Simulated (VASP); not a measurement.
# Ga2B3 (P-3m1) in VASP: relaxation of cell and atoms with PBE

Aim: the relaxation of cell and atoms of Ga2B3 with PBE.

All numbers are computed with VASP 6.6.1; they aren't measurements. Logs are shortened: lines on timing, memory, paths and dates and some standing lists are left out, and cuts for length are marked.

**1. The cell of the first run**

Symmetry: P-3m1, No. 164, trigonal system. Conventional cell: a = 3.123 Å, b = 3.123 Å, c = 6.558 Å, α = 90.00°, β = 90.00°, γ = 120.00°. Within 2.8 Å of Ga (site symmetry 3m) lie 7 B at 2.09 to 2.64 Å. Within 2.9 Å of B (site symmetry -3m) lie 6 Ga at 2.20 Å. Within 2.4 Å of B (site symmetry 3m) lie 3 B at 1.81 Å and 1 Ga at 2.09 Å.

**2. Relaxation of cell and atoms, PBE**

Input file INCAR:

```
SYSTEM = Ga2B3
PREC = Accurate ; ENCUT = 600
EDIFF = 1E-6 ; ISMEAR = 0
SIGMA = 0.1 ; LREAL = .False.
LASPH = .True. ; NELM = 60
ALGO = Normal ; ISIF = 3
LWAVE = .False. ; LCHARG = .False.
GGA = PE ; IBRION = 2
NSW = 100 ; EDIFFG = -0.01
```

Input file KPOINTS:

```
Automatic mesh
0
Gamma
  12 12 6
  0 0 0
```

Input file POSCAR:

```
Ga2B3
1.0
    3.1231464318      0.0000000000      0.0000000000
   -1.5615732159      2.7047241497      0.0000000000
    0.0000000000      0.0000000000      6.5583654510
Ga B
2 3
Direct
    0.3333333333      0.6666666667      0.1929961923
    0.6666666667      0.3333333333      0.8070038077
    0.0000000000      0.0000000000      0.0000000000
    0.3333333333      0.6666666667      0.5124133084
    0.6666666667      0.3333333333      0.4875866916
```

Potentials or basis: VASP PAW PBE potentials, release 64 (Ga_d, B).

The run is started by

```
$ cat potpaw_PBE.64/Ga_d/POTCAR potpaw_PBE.64/B/POTCAR > POTCAR
$ mpirun -np 1 vasp_std > vasp.out
```

OUTCAR:

```text
SYSTEM = Ga2B3
   PREC = Accurate
   ENCUT = 600
   EDIFF = 1E-6
   ISMEAR = 0
   LREAL = .False.
   LASPH = .True.
   NELM = 60
   ISIF = 3
   GGA = PE
   IBRION = 2
   NSW = 100
   EDIFFG = -0.01

 ion  position               nearest neighbor table
   1  0.333  0.667  0.193-   4 2.09   3 2.20   3 2.20   3 2.20
   2  0.667  0.333  0.807-   5 2.09   3 2.20   3 2.20   3 2.20
   3  0.000  0.000  0.000-   1 2.20   2 2.20   2 2.20   1 2.20   2 2.20   1 2.20
   4  0.333  0.667  0.512-   5 1.81   5 1.81   5 1.81   1 2.09
   5  0.667  0.333  0.488-   4 1.81   4 1.81   4 1.81   2 2.09

  LATTYP: Found a hexagonal cell.
 ALAT       =     3.1231464318
 C/A-ratio  =     2.0999224962

  Lattice vectors:

 A1 = (   3.1231464318,   0.0000000000,   0.0000000000)
 A2 = (  -1.5615732159,   2.7047241497,   0.0000000000)
 A3 = (   0.0000000000,   0.0000000000,   6.5583654510)

Analysis of symmetry for initial positions (statically):
=====================================================================
 Subroutine PRICEL returns:
 Original cell was already a primitive cell.

 Routine SETGRP: Setting up the symmetry group for a
 hexagonal supercell.

 Subroutine GETGRP returns: Found 12 space group operations
 (whereof 12 operations were pure point group operations)
 out of a pool of 24 trial point group operations.

The static configuration has the point symmetry D_3d.

Analysis of symmetry for dynamics (positions and initial velocities):
=====================================================================
 Subroutine PRICEL returns:
 Original cell was already a primitive cell.

 Routine SETGRP: Setting up the symmetry group for a
 hexagonal supercell.

 Subroutine GETGRP returns: Found 12 space group operations
 (whereof 12 operations were pure point group operations)
 out of a pool of 24 trial point group operations.

The dynamic configuration has the point symmetry D_3d.

 Subroutine INISYM returns: Found 12 space group operations
 (whereof 12 operations are pure point group operations),
 and found     1 'primitive' translations

----------------------------------------------------------------------------------------

                                     Primitive cell

  volume of cell :      55.4001

  direct lattice vectors                    reciprocal lattice vectors
[... 95 lines left out ...]
   EDIFFG = -.1E-01   stopping-criterion for IOM
   NSW    =    100    number of steps for IOM
   IBRION =      2    ionic relax: 0-MD 1-quasi-New 2-CG
   NFREE  =      1    steps in history (QN), initial steepest desc. (CG)
   ISIF   =      3    stress and relaxation
   ISYM   =      2    0-nonsym 1-usesym 2-fastsym
   POTIM  = 0.5000    time-step for ionic-motion
   TEBEG  =    0.0;   TEEND  =   0.0 temperature during run
   PSTRESS=    0.0 pullay stress
   NELECT =      35.0000    total number of electrons
   NUPDOWN=      -1.0000    fix difference up-down
   EMIN   =  10.00;   EMAX   =-10.00  energy-range for DOS
   EFERMI =   0.00;   METHOD = LEGACY
   ISMEAR =     0;   SIGMA  =   0.10  broadening in eV -4-tet -1-fermi 0-gaus
   EFERMI_NEDOS =   21; number of points for ismear=-14 and -15
   IALGO  =     38    algorithm
   IMIX   =      4    mixing-type and parameters
     AMIX     =   0.40;   BMIX     =  1.00
     AMIX_MAG =   1.60;   BMIX_MAG =  1.00
  volume/ion in A,a.u.               =      11.08        74.77
  Fermi-wavevector in a.u.,A,eV,Ry     =   1.404733  2.654561 26.848044  1.973276
  Thomas-Fermi vector in A             =   2.527265
   LORBIT       =      0    0 simple, 1 ext, 2 COOP (PROOUT), +10 PAW based schemes
   GGA     = PE    functional components
   LHFCALC =     F    Hartree Fock is set to
   AEXX    =    0.0000 exact exchange contribution
   IVDW    =     0    specifies the selected vdW correction
   LEPSILON=     F    determine dielectric tensor
   LRPA    =     F    only Hartree local field effects (RPA)
 conjugate gradient relaxation of ions
 non-spin polarized calculation
 Gauss-broadening in eV      SIGMA  =   0.10
  energy-cutoff  :      600.00
  volume of cell :       55.40
 maximum number of plane-waves:      1874
 NGX is ok and might be reduce to    28

--------------------------------------- Ionic step        1  -------------------------------------------

 number of electron      34.9999995 magnetization

 Free energy of the ion-electron system (eV)
  ---------------------------------------------------
  ext. energy  EPLUGINS =         0.00000000
  ---------------------------------------------------
  free energy    TOTEN  =       -23.34462197 eV

  energy without entropy =      -23.33924768  energy(sigma->0) =      -23.34193482

------------------------ aborting loop because EDIFF is reached ----------------------------------------

  FORCE on cell =-STRESS in cart. coord.  units (eV):
  Direction    XX          YY          ZZ          XY          YZ          ZX
  --------------------------------------------------------------------------------------
  -------------------------------------------------------------------------------------
  Total        0.1255704      0.1255704      0.0282368      0.0000000     -0.0000000     -0.0000000
  in kB        3.6315083      3.6315083      0.8166101      0.0000000     -0.0000000     -0.0000000
  external PRESSURE =       2.6932089 kB  Pullay stress =       0.0000000 kB
[... 182 lines left out ...]
--------------------------------------- Ionic step        6  -------------------------------------------

 number of electron      34.9999994 magnetization

 Free energy of the ion-electron system (eV)
  ---------------------------------------------------
  ext. energy  EPLUGINS =         0.00000000
  ---------------------------------------------------
  free energy    TOTEN  =       -23.34488257 eV

  energy without entropy =      -23.33945425  energy(sigma->0) =      -23.34216841

 E-fermi :   6.0897     XC(G=0): -11.6596

 val. band max:        6.0830461625   @ k =   0.0833  -0.0000   0.5000
 cond. band min:       6.0949070243   @ k =   0.0833  -0.0000   0.3333
 fundamental gap:      0.0118608617
 Fermi energy:         6.0896658980

 k-point     1 :       0.0000    0.0000    0.0000
  band No.  band energies     occupation
      1      -8.8790      2.00000
      2      -8.8581      2.00000
      3      -8.8161      2.00000
      4      -8.8161      2.00000
      5      -8.7615      2.00000
      6      -8.7615      2.00000
[... 565 lines left out ...]
     20      10.5749      0.00000
     21      12.4703      0.00000

 [... further k-points ...]
[... 5 lines left out ...]
  --------------------------------------------------------------------------------------
  -------------------------------------------------------------------------------------
  Total       -0.0133825     -0.0133825     -0.0046344      0.0000000      0.0000000     -0.0000000
  in kB       -0.3859927     -0.3859927     -0.1336702      0.0000000      0.0000000     -0.0000000
  external PRESSURE =      -0.3018852 kB  Pullay stress =       0.0000000 kB
[... 20 lines left out ...]
  FREE ENERGIE OF THE ION-ELECTRON SYSTEM (eV)
  ---------------------------------------------------
  free  energy   TOTEN  =       -23.3448825749 eV

  energy  without entropy=      -23.3394542460  energy(sigma->0) =      -23.34216841

 reached required accuracy - stopping structural energy minimisation
```

OSZICAR:

```text
N       E                     dE             d eps       ncg     rms          rms(c)
DAV:   1     0.218981203556E+03    0.21898E+03   -0.18950E+04  4200   0.302E+03
DAV:   2    -0.240297565999E+01   -0.22138E+03   -0.21650E+03  4441   0.509E+02
DAV:   3    -0.249904729437E+02   -0.22587E+02   -0.21873E+02  5041   0.130E+02
DAV:   4    -0.257134931537E+02   -0.72302E+00   -0.71577E+00  5238   0.225E+01
[... 36 lines left out ...]
DAV:   1    -0.233449537377E+02   -0.11619E-03   -0.42719E-03  5050   0.729E-01    0.591E-02
DAV:   2    -0.233449061626E+02    0.47575E-04   -0.33545E-04  5652   0.298E-01    0.309E-02
DAV:   3    -0.233448890135E+02    0.17149E-04   -0.40504E-05  6294   0.726E-02    0.146E-02
DAV:   4    -0.233448827310E+02    0.62825E-05   -0.10407E-05  5439   0.392E-02    0.316E-03
DAV:   5    -0.233448825749E+02    0.15604E-06   -0.27393E-06  3649   0.177E-02
   6 F= -.23344883E+02 E0= -.23342168E+02  d E =-.457959E-04
```

Wall time 7.4 min (1 thread of Intel Xeon Platinum 8488C (Sapphire Rapids), shared host); peak memory 0.29 GiB.

What came out:

```
Free energy                           : -23.3449 eV
Relaxed volume                        : 11.11 Å³/atom
Relaxed cell                          : a = 3.126 Å, b = 3.126 Å, c = 6.563 Å, α = 90.00°, β = 90.00°, γ = 120.00°
Space group after relaxing (to 0.1 Å) : P-3m1 (No. 164)
Energy gained by relaxing             : 0.1 meV/atom
Ionic steps                           : 6
Pressure after relaxing               : 0.0 GPa
Largest force after relaxing          : 0.010 eV/Å
Band gap on the k mesh                : zero (an odd number of electrons rules out a gap without spin polarisation)
```

Forces in eV/Å, atoms in the order of the input:
```
Ga   0.000  0.000 -0.009
Ga   0.000  0.000  0.009
B    0.000  0.000  0.000
B    0.000  0.000 -0.010
B    0.000  0.000  0.010
```

Step by step:
```
step  energy change (eV)  largest force (eV/Å)  pressure (GPa)  volume (Å³)
   1              0.0000                0.0399            0.27        55.40
   2             -0.0002                0.0184           -0.16        55.55
   3             -0.0002                0.0130            0.06        55.52
   4             -0.0002                0.0157           -0.05        55.53
   5             -0.0002                0.0122            0.02        55.52
   6             -0.0003                0.0100           -0.03        55.55
```

Final structure:
```cif
data_structure
_symmetry_space_group_name_H-M 'P 1'
_symmetry_Int_Tables_number 1
_cell_length_a 3.1262
_cell_length_b 3.1262
_cell_length_c 6.5631
_cell_angle_alpha 90.000
_cell_angle_beta 90.000
_cell_angle_gamma 120.000
_cell_volume 55.55
loop_
_atom_site_label
_atom_site_type_symbol
_atom_site_fract_x
_atom_site_fract_y
_atom_site_fract_z
_atom_site_occupancy
Ga1 Ga 0.33333 0.66667 0.19298 1
Ga2 Ga 0.66667 0.33333 0.80702 1
B1 B 0.00000 0.00000 0.00000 1
B2 B 0.33333 0.66667 0.51205 1
B3 B 0.66667 0.33333 0.48795 1
```

Caveat: an odd number of electrons without spin polarisation forces a metal; a magnetic or distorted state may lie lower.
